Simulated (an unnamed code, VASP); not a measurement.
## C: VASP beside the unnamed code

INCAR

```
PREC = Accurate ; ENCUT = 520
EDIFF = 1E-7 ; ISMEAR = 0
SIGMA = 0.03 ; LREAL = False
LASPH = True ; NELM = 80
ALGO = Normal ; ISIF = 2
LWAVE = False ; LCHARG = True
GGA = PE ; IVDW = 12
LELF = True ; LVHAR = True
NBANDS = 11
```

KPOINTS

```
Automatic mesh
0
Gamma
  16 16 16
```

File POSCAR:

```
C
1.0
    0.0000000000      2.1895892675      3.4862287771
    1.2648346047      0.0000000000      3.4862287771
    1.2648346047      2.1895892675      0.0000000000
C
2
Direct
    0.2018401999      0.7981598001      0.2018401999
    0.7981598001      0.2018401999      0.7981598001
```

Input for the unnamed code:

```yaml
crystal:
  lattice:
    - [0.0, 2.1895892675, 3.4862287771]
    - [1.2648346047, 0.0, 3.4862287771]
    - [1.2648346047, 2.1895892675, 0.0]
  atoms:
    - { symbol: C, position: [0.2018401999, 0.7981598001, 0.2018401999] }
    - { symbol: C, position: [0.7981598001, 0.2018401999, 0.7981598001] }
basis:
  ecutwfc: 520.0
kpoints:
  mp_grid: { grid: [16, 16, 16] }
hamiltonian:
  xc: pbe
  pseudopotentials: { kind: paw, paw: { folder: soft_1 } }
  dispersion: d3bj
scf:
  occupations: { method: gaussian, width: 0.03 }
output:
  forces: true
  stress: true
  eigenvalues: true
```

Alike in both runs: task single point; functional PBE; dispersion D3(BJ); k mesh 16 × 16 × 16; occupations gaussian, width 0.03 eV; no spin polarisation.

```csv
,VASP,unnamed code
version,VASP 6.6.1,unnamed code
potentials or method,"VASP PAW PBE potentials, release 64 (C)","scalar-relativistic, plane waves, PAW"
plane-wave cutoff (eV),520,520
valence electrons in the cell,8,8
```

VASP gave:

```
gap on the k mesh at the Fermi level (eV)                     : none
pressure (GPa)                                                : 2.8
traceless stress, the component that is largest in VASP (GPa) : 9.97
rms of the force components (eV/Å)                            : 3.931
```

Task: What did the unnamed code give for the same quantities?

Result: gap on the k mesh at the Fermi level (eV): none; pressure (GPa): 2.7; traceless stress, the component that is largest in VASP (GPa): 9.65; rms of the force components (eV/Å): 3.935.

Atom by atom the forces differ by 0.004 eV/Å (rms over components). A gap of «none» marks a metal or a gap that the smearing closes.

Cost of the runs:

|  | VASP | unnamed code |
| --- | --- | --- |
| wall time | not given | 3.4 s |
| run on | 1 core | 1 thread |
| processor | Intel Xeon 6975P-C (Granite Rapids) | AMD EPYC 9R45 (Zen 5) |
| launch command | `mpirun -np 1 vasp_std > vasp.out` | `dft run input.yaml --threads 1 --pin off --max-ram 2048MiB --backend cpu --events-out ev --progress --plain --runs-dir out` |

Each run was timed once on a host shared with other jobs, which can slow it. A run may also have computed things that aren't shown. The unnamed code was a development build.
